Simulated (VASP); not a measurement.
The system is MgS.

```
Mg S
1.0
     3.86148    0.00000    0.00000
    -1.93074    3.34414    0.00000
     0.00000    0.00000    6.45422
Mg S
2 2
Direct
  0.66667 0.33333 0.50194
  0.33333 0.66667 0.00194
  0.33333 0.66667 0.37306
  0.66667 0.33333 0.87306
```

This cell differs from its parent crystal: biaxial xy strain -4.2%.

Base run:

| Item | Value |
| --- | --- |
| Program | VASP 6.6.1 |
| Functional | PBE |
| Potentials or basis | VASP PAW PBE potentials, release 64 (Mg, S) |
| Cutoff | 520 eV |
| k mesh | 12 × 12 × 4 |
| Occupations | fermi-dirac, width 0.02 eV |
| Spin | no spin polarisation |

Its results: band gap on the k mesh 3.89 eV; pressure 6.9 GPa.

Task: The run is repeated on the same cell with these changes: functional from PBE to r2SCAN; occupations from fermi-dirac, width 0.02 eV to gaussian, width 0.01 eV. What comes out?

Result: Band gap on the k mesh 4.58 eV; pressure 5.8 GPa.

Caveats: the cell stands under pressure; the PAW data sets were made with another functional, which shifts forces and pressure a little (at least some runs).

A k mesh can miss the band edges.

Wall times with 4 atoms in the input: PBE single point, 48 s; r2SCAN single point, 3 min. They ran on one MPI rank of Intel Xeon Platinum 8488C (Sapphire Rapids). Launch command: `mpirun -np 1 vasp_std > vasp.out`. Each time covers all that its run computed. The hosts were shared with other jobs, which can slow a run.
